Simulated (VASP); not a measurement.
# Sr (P-1) in VASP: single point with LDA

Aim: the single point of Sr with LDA.

Program: VASP 6.6.1. These are calculated values, not measurements. Logs are shortened: lines on timing, memory, paths and dates and some standing lists are left out, and cuts for length are marked.

### 1 The cell of the first run

The typed cell holds 1 atom: a = 4.205 Å, b = 4.250 Å, c = 4.236 Å, α = 112.04°, β = 107.66°, γ = 109.37°.

### 2 Single point, LDA

Contents of INCAR:

```
SYSTEM = Sr
ALGO = Fast
EDIFF = 1E-6
ENCUT = 520
GGA = CA
ISIF = 2
ISMEAR = -1
LASPH = .TRUE.
LCHARG = .TRUE.
LELF = .TRUE.
LREAL = .FALSE.
LVHAR = .TRUE.
LWAVE = .FALSE.
NBANDS = 11
NELM = 80
PREC = Accurate
SIGMA = 0.05
```

Contents of KPOINTS:

```
k-points
0
G
  13 13 13
  0 0 0
```

Contents of POSCAR:

```
Sr
1.0
   -2.3801670000      2.4775910000      2.4246930000
    2.3779460000     -2.5185890000      2.4634700000
    2.3656120000      2.5040340000     -2.4656910000
Sr
1
Direct
    0.0136030000      0.0059810000     -0.0139020000
```

Potentials or basis: VASP PAW LDA potentials, release 64 (Sr_sv).

On the command line:

```
cat potpaw_LDA.64/Sr_sv/POTCAR > POTCAR
mpirun -np 1 vasp_std > vasp.out
```

OUTCAR:

```text
SYSTEM = Sr
   EDIFF = 1E-6
   ENCUT = 520
   GGA = CA
   ISIF = 2
   ISMEAR = -1
   LASPH = .TRUE.
   LREAL = .FALSE.
   NELM = 80
   PREC = Accurate

 ion  position               nearest neighbor table
   1  0.014  0.006  0.986-

  LATTYP: Found a triclinic cell.
 ALAT       =     4.2362646890
 B/A-ratio  =     1.1539258733
 C/A-ratio  =     1.1197555390
 COS(alpha) =     0.0008968059
 COS(beta)  =     0.5568754487
 COS(gamma) =     0.5872342994

  Lattice vectors:

 A1 = (  -2.3656120000,  -2.5040340000,   2.4656910000)
 A2 = (  -0.0022210000,  -0.0409980000,   4.8881630000)
 A3 = (  -4.7435580000,   0.0145550000,   0.0022210000)

Analysis of symmetry for initial positions (statically):
=====================================================================
 Subroutine PRICEL returns:
 Original cell was already a primitive cell.

 Routine SETGRP: Setting up the symmetry group for a
 triclinic supercell.

 Subroutine GETGRP returns: Found  2 space group operations
 (whereof  1 operations were pure point group operations)
 out of a pool of  2 trial point group operations.

The static configuration has the point symmetry C_1 .
 The point group associated with its full space group is S_2 .

Analysis of symmetry for dynamics (positions and initial velocities):
=====================================================================
 Subroutine PRICEL returns:
 Original cell was already a primitive cell.

 Routine SETGRP: Setting up the symmetry group for a
 triclinic supercell.

 Subroutine GETGRP returns: Found  2 space group operations
 (whereof  1 operations were pure point group operations)
 out of a pool of  2 trial point group operations.

The dynamic configuration has the point symmetry C_1 .
 The point group associated with its full space group is S_2 .

 Subroutine INISYM returns: Found  2 space group operations
 (whereof  1 operations are pure point group operations),
 and found     1 'primitive' translations

----------------------------------------------------------------------------------------

                                     Primitive cell

  volume of cell :      57.7507

  direct lattice vectors                    reciprocal lattice vectors
    -2.380167000  2.477591000  2.424693000     0.000717734  0.202437411  0.206274039
     2.377946000 -2.518589000  2.463470000     0.210915120  0.002300813  0.204690959
     2.365612000  2.504034000 -2.465691000     0.211430936  0.201370147  0.001784998

  length of vectors
     4.205090755  4.250482581  4.236264689     0.289016262  0.293919837  0.291986580

  position of ions in fractional coordinates (direct lattice)
     0.013603000  0.005981000  0.986098000

  ion indices of the primitive-cell ions
   primitive index   ion index
                 1           1

----------------------------------------------------------------------------------------

 KPOINTS: k-points

Automatic generation of k-mesh.
 Grid dimensions read from file:
 generate k-points for:   13   13   13

 Generating k-lattice:

  Cartesian coordinates                     Fractional coordinates (reciprocal lattice)
     0.000055210  0.015572109  0.015867234     0.076923077  0.000000000  0.000000000
     0.016224240  0.000176986  0.015745458     0.000000000  0.076923077  0.000000000
     0.016263918  0.015490011  0.000137308    -0.000000000  0.000000000  0.076923077

  Length of vectors
     0.022232020  0.022609218  0.022460506

  Shift w.r.t. Gamma in fractional coordinates (k-lattice)
     0.000000000  0.000000000  0.000000000

 Subroutine IBZKPT returns following result:
 ===========================================

 Found   1099 irreducible k-points:

 Following reciprocal coordinates:
            Coordinates               Weight
  0.000000  0.000000  0.000000      1.000000
  0.076923 -0.000000  0.000000      2.000000
  0.153846  0.000000  0.000000      2.000000
  0.230769  0.000000  0.000000      2.000000
  0.307692  0.000000  0.000000      2.000000
  0.384615  0.000000 -0.000000      2.000000
[... 16 lines left out ...]
  0.153846  0.153846  0.000000      2.000000
  0.230769  0.153846  0.000000      2.000000
 [... further k-points ...]
   k-points           NKPTS =   1099   k-points in BZ     NKDIM =   1099   number of bands    NBANDS=     11
   number of dos      NEDOS =    301   number of ions     NIONS =      1
   total plane-waves  NPLWV =  32768
   dimension x,y,z NGX =    32 NGY =   32 NGZ =   32
   dimension x,y,z NGXF=    64 NGYF=   64 NGZF=   64
   ions per type =               1
   NGX,Y,Z   is equivalent  to a cutoff of  12.65, 12.52, 12.56 a.u.
   NGXF,Y,Z  is equivalent  to a cutoff of  25.30, 25.03, 25.12 a.u.
 SYSTEM =  Sr
   PREC   = accura    normal or accurate (medium, high low for compatibility)
   ISTART =      0    job   : 0-new  1-cont  2-samecut
   ICHARG =      2    charge: 1-file 2-atom 10-const
   ISPIN  =      1    spin polarized calculation?
   LNONCOLLINEAR =      F non collinear calculations
   LSORBIT =      F    spin-orbit coupling
   LASPH  =      T    aspherical Exc in radial PAW
   ENCUT  =  520.0 eV  38.22 Ry    6.18 a.u.   7.82  7.90  7.88*2*pi/ulx,y,z
   NELM   =     80;   NELMIN=  2; NELMDL= -5     # of ELM steps
   EDIFF  = 0.1E-05   stopping-criterion for ELM
   LREAL  =      F    real-space projection
   EDIFFG = 0.1E-04   stopping-criterion for IOM
   NSW    =      0    number of steps for IOM
   IBRION =     -1    ionic relax: 0-MD 1-quasi-New 2-CG
   NFREE  =      0    steps in history (QN), initial steepest desc. (CG)
   ISIF   =      2    stress and relaxation
   ISYM   =      2    0-nonsym 1-usesym 2-fastsym
   POTIM  = 0.5000    time-step for ionic-motion
   TEBEG  =    0.0;   TEEND  =   0.0 temperature during run
   PSTRESS=    0.0 pullay stress
   NELECT =      10.0000    total number of electrons
   NUPDOWN=      -1.0000    fix difference up-down
   EMIN   =  10.00;   EMAX   =-10.00  energy-range for DOS
   EFERMI =   0.00;   METHOD = LEGACY
   ISMEAR =    -1;   SIGMA  =   0.05  broadening in eV -4-tet -1-fermi 0-gaus
   EFERMI_NEDOS =   21; number of points for ismear=-14 and -15
   IALGO  =     68    algorithm
   IMIX   =      4    mixing-type and parameters
     AMIX     =   0.40;   BMIX     =  1.00
     AMIX_MAG =   1.60;   BMIX_MAG =  1.00
  volume/ion in A,a.u.               =      57.75       389.72
  Fermi-wavevector in a.u.,A,eV,Ry     =   0.912478  1.724334 11.328436  0.832617
  Thomas-Fermi vector in A             =   2.036879
   LORBIT       =      0    0 simple, 1 ext, 2 COOP (PROOUT), +10 PAW based schemes
   GGA     = CA    functional components
   LHFCALC =     F    Hartree Fock is set to
   AEXX    =    0.0000 exact exchange contribution
   IVDW    =     0    specifies the selected vdW correction
   LEPSILON=     F    determine dielectric tensor
   LRPA    =     F    only Hartree local field effects (RPA)
 non-spin polarized calculation
 RMM-DIIS sequential band-by-band and
  energy-cutoff  :      520.00
  volume of cell :       57.75
 maximum number of plane-waves:      1570
   NGX = 15   NGY = 15   NGZ = 15

 number of electron      10.0000000 magnetization

 Free energy of the ion-electron system (eV)
  ---------------------------------------------------
  ext. energy  EPLUGINS =         0.00000000
  ---------------------------------------------------
  free energy    TOTEN  =        -1.83376425 eV

  energy without entropy =       -1.82324691  energy(sigma->0) =       -1.82850558

 E-fermi :   1.2828     XC(G=0):  -7.4046

 val. band max:        1.2826343632   @ k =   0.3846  -0.2308   0.4615
 cond. band min:       1.2857213585   @ k =  -0.4615  -0.3846   0.3846
 fundamental gap:      0.0030869953
 Fermi energy:         1.2827919921

 k-point     1 :       0.0000    0.0000    0.0000
  band No.  band energies     occupation
      1     -35.2982      2.00000
      2     -17.2884      2.00000
      3     -17.2878      2.00000
      4     -17.2839      2.00000
      5      -2.3215      2.00000
      6       3.3112      0.00000
      7       3.4616      0.00000
      8       3.6115      0.00000
      9       4.5782      0.00000
     10       4.9020      0.00000
     11       9.0281      0.00000

 k-point     2 :       0.0769   -0.0000    0.0000
  band No.  band energies     occupation
      1     -35.2975      2.00000
      2     -17.2947      2.00000
      3     -17.2915      2.00000
      4     -17.2875      2.00000
      5      -2.2252      2.00000
      6       3.2794      0.00000
      7       3.4893      0.00000
      8       3.5986      0.00000
      9       4.4450      0.00000
     10       4.8787      0.00000
     11       9.1456      0.00000

 k-point     3 :       0.1538    0.0000    0.0000
  band No.  band energies     occupation
      1     -35.2954      2.00000
      2     -17.3237      2.00000
      3     -17.3008      2.00000
      4     -17.2869      2.00000
      5      -1.9438      2.00000
      6       3.1010      0.00000
      7       3.3131      0.00000
      8       3.8524      0.00000
      9       4.2554      0.00000
     10       4.8379      0.00000
     11       9.3486      0.00000

 k-point     4 :       0.2308    0.0000    0.0000
  band No.  band energies     occupation
      1     -35.2925      2.00000
      2     -17.3641      2.00000
      3     -17.3139      2.00000
      4     -17.2860      2.00000
      5      -1.5005      2.00000
      6       2.7138      0.00000
      7       3.0688      0.00000
      8       4.2522      0.00000
      9       4.2997      0.00000
     10       4.8230      0.00000
     11       8.9082      0.00000
[... 239 lines left out ...]
 k-point    22 :       0.0769    0.1538    0.0000
  band No.  band energies     occupation
      1     -35.2936      2.00000
      2     -17.3501      2.00000
      3     -17.3040      2.00000
      4     -17.2916      2.00000
      5      -1.6554      2.00000
      6       2.9052      0.00000
      7       3.0440      0.00000
      8       4.0454      0.00000
      9       4.3544      0.00000
     10       4.8509      0.00000
     11       9.2421      0.00000

 k-point    23 :       0.1538    0.1538    0.0000
  band No.  band energies     occupation
      1     -35.2910      2.00000
      2     -17.3822      2.00000
      3     -17.3142      2.00000
      4     -17.2958      2.00000
      5      -1.2214      2.00000
      6       2.5756      0.00000
      7       2.8183      0.00000
      8       4.2350      0.00000
      9       4.5296      0.00000
     10       4.9788      0.00000
     11       8.4113      0.00000

 k-point    24 :       0.2308    0.1538    0.0000
  band No.  band energies     occupation
      1     -35.2882      2.00000
      2     -17.4133      2.00000
      3     -17.3310      2.00000
      4     -17.2967      2.00000
      5      -0.6667      2.00000
      6       2.1808      0.00000
      7       2.6265      0.00000
      8       4.2858      0.00000
      9       4.9915      0.00000
     10       5.1116      0.00000
     11       7.5060      0.00000

 [... further k-points ...]

------------------------ aborting loop because EDIFF is reached ----------------------------------------

  FORCE on cell =-STRESS in cart. coord.  units (eV):
  Direction    XX          YY          ZZ          XY          YZ          ZX
  --------------------------------------------------------------------------------------
  -------------------------------------------------------------------------------------
  Total       -0.6721796     -0.6969874     -0.6979120      0.0254787      0.0685270      0.0052818
  in kB      -18.6482886    -19.3365303    -19.3621812      0.7068555      1.9011445      0.1465322
  external PRESSURE =     -19.1156667 kB  Pullay stress =       0.0000000 kB

 VOLUME and BASIS-vectors are now :
 -----------------------------------------------------------------------------
  energy-cutoff  :      520.00
  volume of cell :       57.75
      direct lattice vectors                 reciprocal lattice vectors
    -2.380167000  2.477591000  2.424693000     0.000717734  0.202437411  0.206274039
     2.377946000 -2.518589000  2.463470000     0.210915120  0.002300813  0.204690959
     2.365612000  2.504034000 -2.465691000     0.211430936  0.201370147  0.001784998

 POSITION                                       TOTAL-FORCE (eV/Angst)
 -----------------------------------------------------------------------------------
      2.31457      2.48786     -2.38370        -0.000000      0.000000     -0.000000
 -----------------------------------------------------------------------------------
    total drift:                               -0.000001     -0.000000     -0.000000

  FREE ENERGIE OF THE ION-ELECTRON SYSTEM (eV)
  ---------------------------------------------------
  free  energy   TOTEN  =        -1.8337642476 eV

  energy  without entropy=       -1.8232469113  energy(sigma->0) =       -1.82850558
```

It took 5.8 min on 1 thread of Intel Xeon Platinum 8488C (Sapphire Rapids), shared host; peak memory 0.71 GiB.

What came out:

- Free energy: -1.8338 eV
- Pressure: -1.9 GPa
- Band gap on the k mesh: zero (bands 5 and 6 overlap by 0.23 eV)

Stress tensor (GPa, compression positive):
```
-1.86  0.07  0.01
 0.07 -1.93  0.19
 0.01  0.19 -1.94
```

Levels at points of the mesh, in eV from the Fermi level:
| k point | band 1 | band 2 | band 3 | band 4 | band 5 | band 6 | band 7 | band 8 | band 9 | band 10 |
| --- | --- | --- | --- | --- | --- | --- | --- | --- | --- | --- |
| (0.00, 0.00, 0.00) | -36.58 | -18.57 | -18.57 | -18.57 | -3.60 | 2.03 | 2.18 | 2.33 | 3.30 | 3.62 |
